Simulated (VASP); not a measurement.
# B (Pm-3m) in VASP: single point with PBE

Aim: the single point of B with PBE.

Program: VASP 6.6.1. These are calculated values, not measurements. Logs are shortened: lines on timing, memory, paths and dates and some standing lists are left out, and cuts for length are marked.

**1. The cell of the first run**

It takes space group Pm-3m (No. 221, cubic). The conventional cell has a = 3.377 Å, b = 3.377 Å, c = 3.377 Å, α = 90.00°, β = 90.00°, γ = 90.00°. B (site symmetry m-3m) has 20 B at 2.39 to 2.92 Å within 3.2 Å. B (site symmetry m-3m) has 6 B at 1.69 Å within 2.2 Å. B (site symmetry 4/mmm) has 2 B at 1.69 Å within 2.2 Å.

This isn't the form of B at room conditions, which is rhombohedral.

**2. Single point, PBE**

INCAR reads:

```
SYSTEM = B
  ALGO = Normal
  EDIFF = 1E-6
  ENCUT = 500
  GGA = PE
  GGA_COMPAT = .FALSE.
  ISIF = 2
  ISMEAR = 0
  LASPH = .TRUE.
  LCHARG = .FALSE.
  LREAL = .FALSE.
  LWAVE = .FALSE.
  NBANDS = 16
  NELM = 120
  PREC = Accurate
  SIGMA = 0.1
```

KPOINTS reads:

```
k-points
0
G
  12 12 12
  0 0 0
```

POSCAR reads:

```
B
1.0
    3.3769234504      0.0000000000      0.0000000000
    0.0000000000      3.3769234504      0.0000000000
    0.0000000000      0.0000000000      3.3769234504
B
5
Direct
    0.5000000000      0.5000000000      0.5000000000
    0.0000000000      0.0000000000      0.0000000000
    0.5000000000      0.0000000000      0.0000000000
    0.0000000000      0.5000000000      0.0000000000
    0.0000000000      0.0000000000      0.5000000000
```

Potentials or basis: VASP PAW PBE potentials, release 64 (B).

Launch:

```bash
$ cat potpaw_PBE.64/B/POTCAR > POTCAR
$ mpirun -np 1 vasp_std > vasp.out
```

OUTCAR:

```text
SYSTEM = B
   EDIFF = 1E-6
   ENCUT = 500
   GGA = PE
   ISIF = 2
   ISMEAR = 0
   LASPH = .TRUE.
   LREAL = .FALSE.
   NELM = 120
   PREC = Accurate

 ion  position               nearest neighbor table
   1  0.500  0.500  0.500-
   2  0.000  0.000  0.000-   3 1.69   4 1.69   5 1.69   5 1.69   4 1.69   3 1.69
   3  0.500  0.000  0.000-   2 1.69   2 1.69
   4  0.000  0.500  0.000-   2 1.69   2 1.69
   5  0.000  0.000  0.500-   2 1.69   2 1.69

  LATTYP: Found a simple cubic cell.
 ALAT       =     3.3769234504

  Lattice vectors:

 A1 = (   3.3769234504,   0.0000000000,   0.0000000000)
 A2 = (   0.0000000000,   3.3769234504,   0.0000000000)
 A3 = (   0.0000000000,   0.0000000000,   3.3769234504)

Analysis of symmetry for initial positions (statically):
=====================================================================
 Subroutine PRICEL returns:
 Original cell was already a primitive cell.

 Routine SETGRP: Setting up the symmetry group for a
 simple cubic supercell.

 Subroutine GETGRP returns: Found 48 space group operations
 (whereof 48 operations were pure point group operations)
 out of a pool of 48 trial point group operations.

The static configuration has the point symmetry O_h .

Analysis of symmetry for dynamics (positions and initial velocities):
=====================================================================
 Subroutine PRICEL returns:
 Original cell was already a primitive cell.

 Routine SETGRP: Setting up the symmetry group for a
 simple cubic supercell.

 Subroutine GETGRP returns: Found 48 space group operations
 (whereof 48 operations were pure point group operations)
 out of a pool of 48 trial point group operations.

The dynamic configuration has the point symmetry O_h .

 Subroutine INISYM returns: Found 48 space group operations
 (whereof 48 operations are pure point group operations),
 and found     1 'primitive' translations

----------------------------------------------------------------------------------------

                                     Primitive cell

  volume of cell :      38.5091

  direct lattice vectors                    reciprocal lattice vectors
     3.376923450  0.000000000  0.000000000     0.296127530  0.000000000  0.000000000
     0.000000000  3.376923450  0.000000000     0.000000000  0.296127530  0.000000000
     0.000000000  0.000000000  3.376923450     0.000000000  0.000000000  0.296127530

  length of vectors
     3.376923450  3.376923450  3.376923450     0.296127530  0.296127530  0.296127530

  position of ions in fractional coordinates (direct lattice)
     0.500000000  0.500000000  0.500000000
     0.000000000  0.000000000  0.000000000
     0.500000000  0.000000000  0.000000000
     0.000000000  0.500000000  0.000000000
     0.000000000  0.000000000  0.500000000

  ion indices of the primitive-cell ions
   primitive index   ion index
                 1           1
                 2           2
                 3           3
                 4           4
                 5           5

----------------------------------------------------------------------------------------

 KPOINTS: k-points

Automatic generation of k-mesh.
 Grid dimensions read from file:
 generate k-points for:   12   12   12

 Generating k-lattice:

  Cartesian coordinates                     Fractional coordinates (reciprocal lattice)
     0.024677294  0.000000000  0.000000000     0.083333333  0.000000000  0.000000000
     0.000000000  0.024677294  0.000000000     0.000000000  0.083333333  0.000000000
     0.000000000  0.000000000  0.024677294     0.000000000  0.000000000  0.083333333

  Length of vectors
     0.024677294  0.024677294  0.024677294

  Shift w.r.t. Gamma in fractional coordinates (k-lattice)
     0.000000000  0.000000000  0.000000000

 Subroutine IBZKPT returns following result:
 ===========================================

 Found     84 irreducible k-points:

 Following reciprocal coordinates:
            Coordinates               Weight
  0.000000  0.000000  0.000000      1.000000
  0.083333  0.000000  0.000000      6.000000
  0.166667  0.000000  0.000000      6.000000
  0.250000  0.000000  0.000000      6.000000
  0.333333  0.000000  0.000000      6.000000
  0.416667  0.000000  0.000000      6.000000
[... 16 lines left out ...]
  0.333333  0.333333  0.000000     12.000000
  0.416667  0.333333  0.000000     24.000000
 [... further k-points ...]
   k-points           NKPTS =     84   k-points in BZ     NKDIM =     84   number of bands    NBANDS=     16
   number of dos      NEDOS =    301   number of ions     NIONS =      5
   total plane-waves  NPLWV =  21952
   dimension x,y,z NGX =    28 NGY =   28 NGZ =   28
   dimension x,y,z NGXF=    56 NGYF=   56 NGZF=   56
   ions per type =               5
   NGX,Y,Z   is equivalent  to a cutoff of  13.78, 13.78, 13.78 a.u.
   NGXF,Y,Z  is equivalent  to a cutoff of  27.57, 27.57, 27.57 a.u.
 SYSTEM =  B
   PREC   = accura    normal or accurate (medium, high low for compatibility)
   ISTART =      0    job   : 0-new  1-cont  2-samecut
   ICHARG =      2    charge: 1-file 2-atom 10-const
   ISPIN  =      1    spin polarized calculation?
   LNONCOLLINEAR =      F non collinear calculations
   LSORBIT =      F    spin-orbit coupling
   LASPH  =      T    aspherical Exc in radial PAW
   ENCUT  =  500.0 eV  36.75 Ry    6.06 a.u.   6.16  6.16  6.16*2*pi/ulx,y,z
   NELM   =    120;   NELMIN=  2; NELMDL= -5     # of ELM steps
   EDIFF  = 0.1E-05   stopping-criterion for ELM
   LREAL  =      F    real-space projection
   EDIFFG = 0.1E-04   stopping-criterion for IOM
   NSW    =      0    number of steps for IOM
   IBRION =     -1    ionic relax: 0-MD 1-quasi-New 2-CG
   NFREE  =      0    steps in history (QN), initial steepest desc. (CG)
   ISIF   =      2    stress and relaxation
   ISYM   =      2    0-nonsym 1-usesym 2-fastsym
   POTIM  = 0.5000    time-step for ionic-motion
   TEBEG  =    0.0;   TEEND  =   0.0 temperature during run
   PSTRESS=    0.0 pullay stress
   NELECT =      15.0000    total number of electrons
   NUPDOWN=      -1.0000    fix difference up-down
   EMIN   =  10.00;   EMAX   =-10.00  energy-range for DOS
   EFERMI =   0.00;   METHOD = LEGACY
   ISMEAR =     0;   SIGMA  =   0.10  broadening in eV -4-tet -1-fermi 0-gaus
   EFERMI_NEDOS =   21; number of points for ismear=-14 and -15
   IALGO  =     38    algorithm
   IMIX   =      4    mixing-type and parameters
     AMIX     =   0.40;   BMIX     =  1.00
     AMIX_MAG =   1.60;   BMIX_MAG =  1.00
  volume/ion in A,a.u.               =       7.70        51.97
  Fermi-wavevector in a.u.,A,eV,Ry     =   1.195595  2.259347 19.448808  1.429447
  Thomas-Fermi vector in A             =   2.331556
   LORBIT       =      0    0 simple, 1 ext, 2 COOP (PROOUT), +10 PAW based schemes
   GGA     = PE    functional components
   LHFCALC =     F    Hartree Fock is set to
   AEXX    =    0.0000 exact exchange contribution
   IVDW    =     0    specifies the selected vdW correction
   LEPSILON=     F    determine dielectric tensor
   LRPA    =     F    only Hartree local field effects (RPA)
 non-spin polarized calculation
 Gauss-broadening in eV      SIGMA  =   0.10
  energy-cutoff  :      500.00
  volume of cell :       38.51
 maximum number of plane-waves:      1000
 NGX is ok and might be reduce to    28

 number of electron      15.0000001 magnetization

 Free energy of the ion-electron system (eV)
  ---------------------------------------------------
  ext. energy  EPLUGINS =         0.00000000
  ---------------------------------------------------
  free energy    TOTEN  =       -24.13559908 eV

  energy without entropy =      -24.12754641  energy(sigma->0) =      -24.13157275

 E-fermi :   6.8061     XC(G=0): -11.7509

 val. band max:        6.8026416127   @ k =   0.1667   0.1667   0.0833
 cond. band min:       6.8218563361   @ k =   0.2500   0.0833   0.0000
 fundamental gap:      0.0192147234
 Fermi energy:         6.8060920811

 k-point     1 :       0.0000    0.0000    0.0000
  band No.  band energies     occupation
      1      -9.1933      2.00000
      2      -0.7515      2.00000
      3      -0.7515      2.00000
      4      -0.7515      2.00000
      5       2.8695      2.00000
      6       4.5182      2.00000
[... 8 lines left out ...]
     15      16.3020      0.00000
     16      16.3020      0.00000

 k-point     2 :       0.0833    0.0000    0.0000
  band No.  band energies     occupation
      1      -9.1248      2.00000
      2      -1.2143      2.00000
      3      -0.6886      2.00000
      4      -0.6886      2.00000
      5       3.0791      2.00000
      6       4.5756      2.00000
[... 8 lines left out ...]
     15      16.1117      0.00000
     16      16.1732      0.00000

 k-point     3 :       0.1667    0.0000    0.0000
  band No.  band energies     occupation
      1      -8.9211      2.00000
      2      -2.2096      2.00000
      3      -0.5056      2.00000
      4      -0.5056      2.00000
      5       3.4004      2.00000
      6       4.7463      2.00000
[... 8 lines left out ...]
     15      15.6000      0.00000
     16      15.9209      0.00000

 k-point     4 :       0.2500    0.0000    0.0000
  band No.  band energies     occupation
      1      -8.5885      2.00000
      2      -3.3165      2.00000
      3      -0.2227      2.00000
      4      -0.2227      2.00000
      5       3.7090      2.00000
      6       5.0239      2.00000
[... 8 lines left out ...]
     15      14.8965      0.00000
     16      15.6143      0.00000

 k-point     5 :       0.3333    0.0000    0.0000
  band No.  band energies     occupation
      1      -8.1457      2.00000
      2      -4.3619      2.00000
      3       0.1146      2.00000
      4       0.1146      2.00000
      5       4.0526      2.00000
      6       5.3920      2.00000
[... 8 lines left out ...]
     15      14.1446      0.00000
     16      15.1845      0.00000

 k-point     6 :       0.4167    0.0000    0.0000
  band No.  band energies     occupation
      1      -7.6559      2.00000
      2      -5.2271      2.00000
      3       0.4158      2.00000
      4       0.4158      2.00000
      5       4.4453      2.00000
      6       5.2236      2.00000
[... 8 lines left out ...]
     15      13.5043      0.00000
     16      14.4902      0.00000
[... 267 lines left out ...]
 k-point    21 :       0.4167    0.2500    0.0000
  band No.  band energies     occupation
      1      -7.0927      2.00000
      2      -4.5914      2.00000
      3      -1.8707      2.00000
      4       0.8732      2.00000
      5       1.1976      2.00000
      6       5.6031      2.00000
[... 8 lines left out ...]
     15      12.6635      0.00000
     16      15.2723      0.00000

 k-point    22 :       0.5000    0.2500    0.0000
  band No.  band energies     occupation
      1      -6.8344      2.00000
      2      -4.9728      2.00000
      3      -1.6652      2.00000
      4       0.8670      2.00000
      5       0.9882      2.00000
      6       5.6937      2.00000
[... 8 lines left out ...]
     15      13.7586      0.00000
     16      14.3541      0.00000

 k-point    23 :       0.3333    0.3333    0.0000
  band No.  band energies     occupation
      1      -7.1421      2.00000
      2      -3.4682      2.00000
      3      -3.1348      2.00000
      4       0.8945      2.00000
      5       0.8961      2.00000
      6       5.5411      2.00000
[... 8 lines left out ...]
     15      12.5148      0.00000
     16      15.8670      0.00000

 k-point    24 :       0.4167    0.3333    0.0000
  band No.  band energies     occupation
      1      -6.6922      2.00000
      2      -4.1308      2.00000
      3      -2.8207      2.00000
      4       0.0353      2.00000
      5       1.1512      2.00000
      6       5.9741      2.00000
[... 8 lines left out ...]
     15      13.1731      0.00000
     16      15.3172      0.00000

 [... further k-points ...]
[... 5 lines left out ...]
  --------------------------------------------------------------------------------------
  -------------------------------------------------------------------------------------
  Total       -0.0044273     -0.0044273     -0.0044273     -0.0000000      0.0000000     -0.0000000
  in kB       -0.1841975     -0.1841975     -0.1841975     -0.0000000      0.0000000     -0.0000000
  external PRESSURE =      -0.1841975 kB  Pullay stress =       0.0000000 kB

 VOLUME and BASIS-vectors are now :
 -----------------------------------------------------------------------------
  energy-cutoff  :      500.00
  volume of cell :       38.51
      direct lattice vectors                 reciprocal lattice vectors
     3.376923450  0.000000000  0.000000000     0.296127530  0.000000000  0.000000000
     0.000000000  3.376923450  0.000000000     0.000000000  0.296127530  0.000000000
     0.000000000  0.000000000  3.376923450     0.000000000  0.000000000  0.296127530

 POSITION                                       TOTAL-FORCE (eV/Angst)
 -----------------------------------------------------------------------------------
      1.68846      1.68846      1.68846         0.000000      0.000000      0.000000
      0.00000      0.00000      0.00000         0.000000      0.000000      0.000000
      1.68846      0.00000      0.00000         0.000000      0.000000      0.000000
      0.00000      1.68846      0.00000         0.000000      0.000000      0.000000
      0.00000      0.00000      1.68846         0.000000      0.000000      0.000000
 -----------------------------------------------------------------------------------
    total drift:                                0.000000      0.000000     -0.000000

  FREE ENERGIE OF THE ION-ELECTRON SYSTEM (eV)
  ---------------------------------------------------
  free  energy   TOTEN  =       -24.1355990850 eV

  energy  without entropy=      -24.1275464053  energy(sigma->0) =      -24.13157275
```

Wall time 52 s (1 thread of Intel Xeon 8481C, shared host); peak memory 0.17 GiB.

Results:

```yaml
Free_energy: -24.1356 eV
Pressure: 0.0 GPa
Band_gap_on_the_k_mesh: zero (an odd number of electrons rules out a gap without spin polarisation)
```

Levels at points of the mesh, in eV from the Fermi level:
```csv
k point,band 6,band 7,band 8,band 9,band 10,band 11
"(0.00, 0.00, 0.00)",-2.29,-2.29,1.16,1.16,1.16,3.85
"(0.50, 0.00, 0.00)",-1.83,-1.83,-1.77,-0.78,0.65,4.22
"(0.50, 0.50, 0.00)",0.31,0.54,0.54,0.58,0.58,1.51
"(0.50, 0.50, 0.50)",-6.58,-6.58,-4.94,5.73,5.73,8.20
```

Caveat: an odd number of electrons without spin polarisation forces a metal; a magnetic or distorted state may lie lower.
